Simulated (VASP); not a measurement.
# C19O2 in VASP: a series of runs

Runs on C19O2. Level: PBEsol. Tasks: single point.

Everything below comes from runs of VASP 6.6.1. Logs are shortened: lines on timing, memory, paths and dates and some standing lists are left out, and cuts for length are marked.

**1. The cell of the first run**

The cell holds a slab with vacuum, 21 atoms: a = 7.398 Å, b = 7.398 Å, c = 13.000 Å, α = 90.00°, β = 90.00°, γ = 120.00°.

**2. Single point, PBEsol**

Contents of INCAR:

```
ALGO = Normal
EDIFF = 1E-6
ENCUT = 520
GGA = PS
ISIF = 2
ISMEAR = 0
LASPH = T
LCHARG = F
LREAL = Auto
LWAVE = F
NBANDS = 60
NELM = 100
PREC = Accurate
SIGMA = 0.02
```

Contents of KPOINTS:

```
k-points
0
Gamma
  2 2 1
```

Contents of POSCAR:

```
C19O2
1.0
    7.3980000000      0.0000000000      0.0000000000
   -3.6990000000      6.4068560000      0.0000000000
    0.0000000000      0.0000000000     13.0000000000
C O
19 2
Direct
    0.0006862944     -0.0147925909      0.0613637692
    0.2247568714      0.0965951162      0.0613215385
    0.0006827190      0.3185727914      0.0612996923
    0.2247524439      0.4299336523      0.0613397692
    0.0006772780      0.6518982165      0.0613586154
    0.2247541424      0.7632768709      0.0612924615
    0.3339688088     -0.0147914984      0.0612904615
    0.5580024638      0.0965696747      0.0611326154
    0.3339596876      0.3185354876      0.0613063846
    0.5580229287      0.4299085230      0.0613194615
    0.3339633979      0.6518643466      0.0612760000
    0.5580286274      0.7632297339      0.0612680000
    0.6672448928     -0.0148167838      0.0611722308
    0.8913857703      0.0965731086      0.0613053077
    0.6672481099      0.3185137921      0.0612583077
    0.8913835977      0.4299221022      0.0613366154
    0.6672770810      0.6518545134      0.0612910000
    0.8913943090      0.7632454983      0.0613526923
    0.8420514164      0.1505318677      0.3365096154
    0.6610931469      0.0789856991      0.3359927692
    1.0230137672      0.2220643011      0.3372900000
```

Potentials or basis: VASP PAW PBE potentials, release 64 (C, O).

Started as:

```
$ cat potpaw_PBE.64/C/POTCAR potpaw_PBE.64/O/POTCAR > POTCAR
$ mpirun -np 1 vasp_std > vasp.out
```

OUTCAR:

```text
EDIFF = 1E-6
   ENCUT = 520
   GGA = PS
   ISIF = 2
   ISMEAR = 0
   LASPH = T
   LREAL = Auto
   NELM = 100
   PREC = Accurate

 ion  position               nearest neighbor table
   1  0.001  0.985  0.061-  14 1.41  18 1.42   2 1.44
   2  0.225  0.097  0.061-   7 1.41   9 1.42   1 1.44
   3  0.001  0.319  0.061-  16 1.41  14 1.42   4 1.44
   4  0.225  0.430  0.061-   9 1.41  11 1.42   3 1.44
   5  0.001  0.652  0.061-  18 1.41  16 1.42   6 1.44
   6  0.225  0.763  0.061-  11 1.41   7 1.42   5 1.44
[... 10 lines left out ...]
  17  0.667  0.652  0.061-  12 1.41  10 1.42  18 1.44
  18  0.891  0.763  0.061-   5 1.41   1 1.42  17 1.44
  19  0.842  0.151  0.337-  20 1.17  21 1.17
  20  0.661  0.079  0.336-  19 1.17
  21  0.023  0.222  0.337-  19 1.17

  LATTYP: Found a hexagonal cell.
 ALAT       =     7.3980000000
 C/A-ratio  =     1.7572316842

  Lattice vectors:

 A1 = (   7.3980000000,   0.0000000000,   0.0000000000)
 A2 = (  -3.6990000000,   6.4068560000,   0.0000000000)
 A3 = (   0.0000000000,   0.0000000000,  13.0000000000)

Analysis of symmetry for initial positions (statically):
=====================================================================
 Subroutine PRICEL returns:
 Original cell was already a primitive cell.

 Routine SETGRP: Setting up the symmetry group for a
 hexagonal supercell.

 Subroutine GETGRP returns: Found  1 space group operations
 (whereof  1 operations were pure point group operations)
 out of a pool of 24 trial point group operations.

The static configuration has the point symmetry C_1 .

Analysis of symmetry for dynamics (positions and initial velocities):
=====================================================================
 Subroutine PRICEL returns:
 Original cell was already a primitive cell.

 Routine SETGRP: Setting up the symmetry group for a
 hexagonal supercell.

 Subroutine GETGRP returns: Found  1 space group operations
 (whereof  1 operations were pure point group operations)
 out of a pool of 24 trial point group operations.

The dynamic configuration has the point symmetry C_1 .

 Subroutine INISYM returns: Found  1 space group operations
 (whereof  1 operations are pure point group operations),
 and found     1 'primitive' translations

----------------------------------------------------------------------------------------

                                     Primitive cell

  volume of cell :     616.1730

  direct lattice vectors                    reciprocal lattice vectors
     7.398000000  0.000000000  0.000000000     0.135171668  0.078041398  0.000000000
    -3.699000000  6.406856000  0.000000000     0.000000000  0.156082796  0.000000000
     0.000000000  0.000000000 13.000000000     0.000000000  0.000000000  0.076923077

  length of vectors
     7.398000000  7.398000054 13.000000000     0.156082797  0.156082796  0.076923077

  position of ions in fractional coordinates (direct lattice)
     0.000686294  0.985207409  0.061363769
     0.224756871  0.096595116  0.061321539
     0.000682719  0.318572791  0.061299692
     0.224752444  0.429933652  0.061339769
     0.000677278  0.651898217  0.061358615
     0.224754142  0.763276871  0.061292462
[... 13 lines left out ...]
     0.661093147  0.078985699  0.335992769
     0.023013767  0.222064301  0.337290000

  ion indices of the primitive-cell ions
   primitive index   ion index
                 1           1
                 2           2
                 3           3
                 4           4
                 5           5
                 6           6
[... 13 lines left out ...]
                20          20
                21          21

----------------------------------------------------------------------------------------

 KPOINTS: k-points

Automatic generation of k-mesh.
 Grid dimensions read from file:
 generate k-points for:    2    2    1

 Generating k-lattice:

  Cartesian coordinates                     Fractional coordinates (reciprocal lattice)
     0.067585834  0.039020699  0.000000000     0.500000000 -0.000000000  0.000000000
     0.000000000  0.078041398  0.000000000     0.000000000  0.500000000  0.000000000
     0.000000000  0.000000000  0.076923077     0.000000000  0.000000000  1.000000000

  Length of vectors
     0.078041399  0.078041398  0.076923077

  Shift w.r.t. Gamma in fractional coordinates (k-lattice)
     0.000000000  0.000000000  0.000000000

 Subroutine IBZKPT returns following result:
 ===========================================

 Found      4 irreducible k-points:

 Following reciprocal coordinates:
            Coordinates               Weight
  0.000000  0.000000  0.000000      1.000000
  0.500000  0.000000  0.000000      1.000000
  0.000000  0.500000  0.000000      1.000000
  0.500000  0.500000  0.000000      1.000000
   k-points           NKPTS =      4   k-points in BZ     NKDIM =      4   number of bands    NBANDS=     60
   number of dos      NEDOS =    301   number of ions     NIONS =     21
[... 28 lines left out ...]
   NUPDOWN=      -1.0000    fix difference up-down
   EMIN   =  10.00;   EMAX   =-10.00  energy-range for DOS
   EFERMI =   0.00;   METHOD = LEGACY
   ISMEAR =     0;   SIGMA  =   0.02  broadening in eV -4-tet -1-fermi 0-gaus
   EFERMI_NEDOS =   21; number of points for ismear=-14 and -15
   IALGO  =     38    algorithm
   IMIX   =      4    mixing-type and parameters
     AMIX     =   0.40;   BMIX     =  1.00
     AMIX_MAG =   1.60;   BMIX_MAG =  1.00
  volume/ion in A,a.u.               =      29.34       198.01
  Fermi-wavevector in a.u.,A,eV,Ry     =   0.855726  1.617088  9.963102  0.732267
  Thomas-Fermi vector in A             =   1.972520
   LORBIT       =      0    0 simple, 1 ext, 2 COOP (PROOUT), +10 PAW based schemes
   GGA     = PS    functional components
   LHFCALC =     F    Hartree Fock is set to
   AEXX    =    0.0000 exact exchange contribution
   IVDW    =     0    specifies the selected vdW correction
   LEPSILON=     F    determine dielectric tensor
   LRPA    =     F    only Hartree local field effects (RPA)
 non-spin polarized calculation
 Gauss-broadening in eV      SIGMA  =   0.02
  energy-cutoff  :      520.00
  volume of cell :      616.17
 maximum number of plane-waves:     16651
 NGX is ok and might be reduce to    56
   NGX = 27   NGY = 27   NGZ = 49

 number of electron      87.9999994 magnetization

 Free energy of the ion-electron system (eV)
  ---------------------------------------------------
  ext. energy  EPLUGINS =         0.00000000
  ---------------------------------------------------
  free energy    TOTEN  =      -196.82390231 eV

  energy without entropy =     -196.82390230  energy(sigma->0) =     -196.82390230

 E-fermi :  -1.6721     XC(G=0):  -4.0278

 val. band max:       -1.7497332894   @ k =   0.0000   0.0000   0.0000
 cond. band min:      -1.5954486808   @ k =   0.0000   0.0000   0.0000
 fundamental gap:      0.1542846085
 Fermi energy:        -1.6720974502

 k-point     1 :       0.0000    0.0000    0.0000
  band No.  band energies     occupation
      1     -26.4441      2.00000
      2     -25.4423      2.00000
      3     -21.1549      2.00000
      4     -18.5764      2.00000
      5     -18.5754      2.00000
      6     -18.5660      2.00000
[... 48 lines left out ...]
     55       3.2278      0.00000
     56       3.2978      0.00000

 k-point     2 :       0.5000    0.0000    0.0000
  band No.  band energies     occupation
      1     -26.4441      2.00000
      2     -25.4424      2.00000
      3     -20.5049      2.00000
      4     -20.4933      2.00000
      5     -19.2097      2.00000
      6     -19.2093      2.00000
[... 48 lines left out ...]
     55       3.5962      0.00000
     56       3.8948      0.00000

 k-point     3 :       0.0000    0.5000    0.0000
  band No.  band energies     occupation
      1     -26.4441      2.00000
      2     -25.4423      2.00000
      3     -20.5014      2.00000
      4     -20.4993      2.00000
      5     -19.2068      2.00000
      6     -19.2054      2.00000
[... 48 lines left out ...]
     55       3.4873      0.00000
     56       3.9386      0.00000

 k-point     4 :       0.5000    0.5000    0.0000
  band No.  band energies     occupation
      1     -26.4441      2.00000
      2     -25.4423      2.00000
      3     -20.5032      2.00000
      4     -20.4990      2.00000
      5     -19.2048      2.00000
      6     -19.2032      2.00000
[... 48 lines left out ...]
     55       3.5139      0.00000
     56       3.9313      0.00000
 [bands above 56 left out]

------------------------ aborting loop because EDIFF is reached ----------------------------------------

  FORCE on cell =-STRESS in cart. coord.  units (eV):
  Direction    XX          YY          ZZ          XY          YZ          ZX
  --------------------------------------------------------------------------------------
  -------------------------------------------------------------------------------------
  Total       -0.0087226     -2.4425547     -0.1544449      5.2621797      0.0192852      0.0375300
  in kB       -0.0226807     -6.3511480     -0.4015887     13.6827570      0.0501455      0.0975857
  external PRESSURE =      -2.2584725 kB  Pullay stress =       0.0000000 kB

 VOLUME and BASIS-vectors are now :
 -----------------------------------------------------------------------------
  energy-cutoff  :      520.00
  volume of cell :      616.17
      direct lattice vectors                 reciprocal lattice vectors
     7.398000000  0.000000000  0.000000000     0.135171668  0.078041398  0.000000000
    -3.699000000  6.406856000  0.000000000     0.000000000  0.156082796  0.000000000
     0.000000000  0.000000000 13.000000000     0.000000000  0.000000000  0.076923077

 POSITION                                       TOTAL-FORCE (eV/Angst)
 -----------------------------------------------------------------------------------
     -3.63921      6.31208      0.79773         0.005852      0.010678      0.000312
      1.30545      0.61887      0.79718         0.000531     -0.004849      0.002558
     -1.17335      2.04105      0.79690         0.009951      0.005715      0.007650
      0.07239      2.75452      0.79742         0.006277      0.001061     -0.009201
     -2.40636      4.17662      0.79766         0.001184      0.006692      0.000514
     -1.16063      4.89020      0.79680        -0.001049     -0.004782      0.005487
[... 13 lines left out ...]
      4.59860      0.50605      4.36791        -0.655228     -0.280005     -0.008133
     -0.65116      1.42273      4.38477         0.652130      0.275056      0.009574
 -----------------------------------------------------------------------------------
    total drift:                                0.029638     -0.015655     -0.001404

  FREE ENERGIE OF THE ION-ELECTRON SYSTEM (eV)
  ---------------------------------------------------
  free  energy   TOTEN  =      -196.8239023054 eV

  energy  without entropy=     -196.8239023028  energy(sigma->0) =     -196.82390230
```

It took 3.5 min on 1 thread of Intel Xeon Platinum 8488C (Sapphire Rapids), shared host; peak memory 0.62 GiB.

What came out:

- Free energy: -196.8239 eV
- Largest force: 0.713 eV/Å
- Band gap on the k mesh: 0.15 eV, direct

Forces in eV/Å, atoms in the order of the input:
```
C    0.006  0.011  0.000
C    0.001 -0.005  0.003
C    0.010  0.006  0.008
C    0.006  0.001 -0.009
C    0.001  0.007  0.001
C   -0.001 -0.005  0.005
C    0.001  0.000 -0.009
C   -0.002 -0.003  0.008
C   -0.001  0.006  0.004
C    0.000  0.005 -0.003
C   -0.004  0.007  0.005
C    0.000 -0.007 -0.005
C   -0.003  0.000 -0.001
C   -0.003 -0.010 -0.003
C   -0.001  0.001 -0.002
C   -0.006 -0.002 -0.004
C   -0.002  0.003  0.007
C   -0.007 -0.014 -0.001
C    0.010  0.005 -0.003
O   -0.655 -0.280 -0.008
O    0.652  0.275  0.010
```

Levels at points of the mesh, in eV from the valence-band top:
```tsv
k point	band 40	band 41	band 42	band 43	band 44	band 45	band 46	band 47	band 48	band 49
(0.00, 0.00, 0.00)	-4.44	-3.10	-2.75	0.00	0.00	0.15	0.16	3.03	3.99	4.04
(0.50, 0.00, 0.00)	-2.60	-2.59	-2.56	-2.56	-2.36	1.85	2.54	2.55	2.61	2.62
(0.00, 0.50, 0.00)	-2.63	-2.63	-2.55	-2.54	-2.27	1.71	2.50	2.51	2.67	2.68
(0.50, 0.50, 0.00)	-2.62	-2.62	-2.57	-2.56	-2.22	1.62	2.54	2.56	2.65	2.66
```

Caveat: the k points lie up to 0.49 Å⁻¹ apart; the PAW data sets were made with another functional, which shifts forces and pressure a little.

**3. Single point, PBEsol**

INCAR is that of step 2.

KPOINTS is that of step 2.

Contents of POSCAR:

```
C19O2
1.0
    7.3980000000      0.0000000000      0.0000000000
   -3.6990000000      6.4068560000      0.0000000000
    0.0000000000      0.0000000000     13.0000000000
C O
19 2
Direct
    0.0000362655     -0.0163492047      0.0624004615
    0.2241418323      0.0950836104      0.0623495385
    0.0000327670      0.3170274156      0.0624170769
    0.2241421846      0.4284279216      0.0623313846
    0.0000349013      0.6503539333      0.0624060769
    0.2241282017      0.7617670820      0.0623364615
    0.3333379048     -0.0163390593      0.0622720769
    0.5573849915      0.0950581689      0.0621739231
    0.3333365929      0.3169894875      0.0623188462
    0.5574003031      0.4283937395      0.0623198462
    0.3333265091      0.6503283358      0.0622860769
    0.5574031606      0.7617219741      0.0622161538
    0.6665796144     -0.0163760509      0.0621432308
    0.8907165085      0.0950391268      0.0623553077
    0.6665994760      0.3169618609      0.0622958462
    0.8907272210      0.4284079430      0.0624065385
    0.6666222317      0.6502955584      0.0623213846
    0.8907345664      0.7617113605      0.0623756923
    0.9014515820      0.1597231154      0.3303008462
    0.7212217520      0.0931358532      0.3284761538
    1.0816562813      0.2263125627      0.3325744615
```

Potentials or basis: VASP PAW PBE potentials, release 64 (C, O).

Started as:

```
$ cat potpaw_PBE.64/C/POTCAR potpaw_PBE.64/O/POTCAR > POTCAR
$ mpirun -np 1 vasp_std > vasp.out
```

It took 3.3 min on 1 thread of Intel Xeon Platinum 8488C (Sapphire Rapids), shared host; peak memory 0.62 GiB.

The run converged. Its results:

```yaml
Free_energy: -196.8283 eV
Largest_force: 0.707 eV/Å
Band_gap_on_the_k_mesh: 0.16 eV, direct
```

Forces on the atoms (eV/Å):
```
C    0.005 -0.004  0.001
C    0.002 -0.002 -0.002
C    0.004  0.003  0.002
C   -0.004  0.004  0.005
C    0.005  0.001  0.004
C    0.003 -0.001  0.001
C    0.000 -0.004  0.001
C   -0.004 -0.003 -0.001
C    0.001  0.001 -0.002
C    0.000  0.005  0.003
C    0.001  0.000 -0.003
C   -0.005  0.000 -0.002
C   -0.004 -0.005  0.001
C    0.000  0.001 -0.001
C    0.002 -0.004 -0.005
C   -0.004  0.003  0.004
C   -0.001  0.001 -0.002
C   -0.002  0.000  0.000
C   -0.003  0.004 -0.001
O   -0.655 -0.255 -0.017
O    0.658  0.257  0.014
```

Levels at points of the mesh, in eV from the valence-band top:
```csv
k point,band 41,band 42,band 43,band 44,band 45,band 46,band 47,band 48
"(0.00, 0.00, 0.00)",-3.10,-2.75,0.00,0.00,0.16,0.16,3.04,4.01
"(0.50, 0.00, 0.00)",-2.59,-2.56,-2.56,-2.36,1.86,2.55,2.55,2.61
"(0.00, 0.50, 0.00)",-2.62,-2.55,-2.54,-2.27,1.71,2.50,2.51,2.68
"(0.50, 0.50, 0.00)",-2.61,-2.57,-2.56,-2.22,1.62,2.54,2.56,2.66
```

Caveat: the k points lie up to 0.49 Å⁻¹ apart; the PAW data sets were made with another functional, which shifts forces and pressure a little.

**4. Single point, PBEsol**

Contents of INCAR:

```
SYSTEM = C19O2
PREC     = Accurate       ! precision mode
ENCUT    = 520            ! plane-wave cutoff, eV
EDIFF    = 1E-7           ! SCF threshold, eV
ISMEAR   = 0              ! smearing method
SIGMA    = 0.02           ! smearing width, eV
LREAL    = Auto         
LASPH    = .True.         ! aspherical terms in the spheres
NELM     = 100            ! most SCF steps
ALGO     = Normal         ! electronic algorithm
ISIF     = 2              ! what is computed and relaxed
LWAVE    = .False.        ! write WAVECAR
LCHARG   = .False.        ! write CHGCAR
GGA      = PS             ! functional
NBANDS   = 60             ! bands
```

Contents of KPOINTS:

```
regular mesh
0
Gamma
  2 2 1
  0 0 0
```

Contents of POSCAR:

```
C19O2
1.0
    7.3980000000      0.0000000000      0.0000000000
   -3.6990000000      6.4068560000      0.0000000000
    0.0000000000      0.0000000000     13.0000000000
C O
19 2
Direct
    0.0015424673     -0.0138069281      0.0626770000
    0.2256564816      0.0976238579      0.0625589231
    0.0015458350      0.3195793694      0.0627018462
    0.2256522631      0.4309655157      0.0625608462
    0.0015329020      0.6528898105      0.0626676154
    0.2256278369      0.7642940625      0.0625998462
    0.3348463836     -0.0137970949      0.0625469231
    0.5588967757      0.0975970117      0.0625200000
    0.3348546566      0.3195403487      0.0625083846
    0.5589034292      0.4309274315      0.0625667692
    0.3348348904      0.6528738901      0.0625509231
    0.5589038439      0.7642575391      0.0625204615
    0.6680880698     -0.0138273749      0.0625151538
    0.8922199386      0.0975793743      0.0626790769
    0.6681109581      0.3195133463      0.0626069231
    0.8922227551      0.4309372647      0.0626996923
    0.6681228079      0.6528365863      0.0625910769
    0.8922227467      0.7642338145      0.0626619231
    0.9479509291      0.1444814742      0.3286276923
    0.7670605730      0.0726264177      0.3326303077
    1.1288848929      0.2163488613      0.3250859231
```

Started as:

```
$ cat potpaw_PBE.64/C/POTCAR potpaw_PBE.64/O/POTCAR > POTCAR
$ mpirun -np 1 vasp_std > vasp.out
```

It took 4.1 min on 1 thread of Intel Xeon Platinum 8488C (Sapphire Rapids), shared host; peak memory 0.62 GiB.

The run converged. Its results:

| Property | Result |
| --- | --- |
| Free energy | -196.8297 eV |
| Largest force | 0.673 eV/Å |
| Band gap on the k mesh | 0.16 eV, direct |

Forces on the atoms (eV/Å):
```
C    0.004  0.006  0.003
C    0.003  0.000 -0.001
C    0.005 -0.001  0.003
C    0.002 -0.002 -0.001
C    0.001  0.001  0.002
C    0.000  0.004  0.001
C    0.000 -0.001 -0.001
C    0.001 -0.005 -0.002
C   -0.001 -0.003  0.000
C   -0.001  0.004 -0.002
C    0.001  0.002 -0.002
C   -0.003  0.003 -0.003
C   -0.002 -0.004 -0.002
C   -0.006 -0.002  0.004
C   -0.001  0.001 -0.001
C   -0.004  0.004  0.003
C   -0.001 -0.004  0.000
C    0.000 -0.003  0.002
C    0.003  0.002 -0.001
O   -0.618 -0.266  0.026
O    0.617  0.265 -0.029
```

Levels at points of the mesh, in eV from the valence-band top:
```
           k point  band 40  band 41  band 42  band 43  band 44  band 45  band 46  band 47  band 48  band 49
(0.00, 0.00, 0.00)    -4.40    -3.10    -2.75     0.00     0.00     0.16     0.16     3.04     4.01     4.04
(0.50, 0.00, 0.00)    -2.60    -2.59    -2.56    -2.55    -2.36     1.86     2.54     2.55     2.61     2.62
(0.00, 0.50, 0.00)    -2.63    -2.62    -2.55    -2.54    -2.27     1.71     2.50     2.51     2.68     2.68
(0.50, 0.50, 0.00)    -2.62    -2.61    -2.57    -2.56    -2.22     1.62     2.54     2.56     2.66     2.66
```

Caveat: the k points lie up to 0.49 Å⁻¹ apart; the PAW data sets were made with another functional, which shifts forces and pressure a little.
